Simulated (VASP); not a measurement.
Here is a VASP 6.6.1 calculation.

File INCAR:

```
ALGO     = Normal         # electronic algorithm
EDIFF    = 1E-6           # SCF threshold, eV
ENCUT    = 600            # plane-wave cutoff, eV
GGA      = RP             # functional
GGA_COMPAT= F            
ISIF     = 2              # what is computed and relaxed
ISMEAR   = -1             # smearing method
IVDW     = 12             # dispersion correction
LASPH    = T              # aspherical terms in the spheres
LCHARG   = F              # write CHGCAR
LREAL    = F              # projectors in reciprocal space
LWAVE    = F              # write WAVECAR
NBANDS   = 15             # bands
NELM     = 120            # most SCF steps
PREC     = Accurate       # precision mode
SIGMA    = 0.05           # smearing width, eV
```

Contents of KPOINTS:

```
k-points
0
Gamma
  8 8 8
```

Contents of POSCAR:

```
BaO
1.0
    0.0000000000      2.6136597823      2.6136597823
    2.6136597823      0.0000000000      2.6136597823
    2.6136597823      2.6136597823      0.0000000000
Ba O
1 1
Direct
    0.0000000000      0.0000000000      0.0000000000
    0.5000000000      0.5000000000      0.5000000000
```

Potentials or basis: VASP PAW PBE potentials, release 64 (Ba_sv, O).

The run is started by

```console
$ cat potpaw_PBE.64/Ba_sv/POTCAR potpaw_PBE.64/O/POTCAR > POTCAR
$ mpirun -np 1 vasp_std > vasp.out
```

Task: Estimate the pressure.

Result: 3.4 GPa.

Task: What does it give for the band gap on the k mesh?

Result: 1.31 eV, direct.

Task: What does it give for the dispersion energy per atom?

Result: -2.166 eV.

Caveat: the PAW data sets were made with another functional, which shifts forces and pressure a little; spin-orbit coupling is left out, which moves the levels of the heavy elements. A k mesh can miss the band edges.

The RPBE+D3(BJ) single point behind this (2 atoms in its input) took 19 s of wall time on one MPI rank of Intel Xeon Platinum 8488C (Sapphire Rapids). The host was shared, so the time is rough.
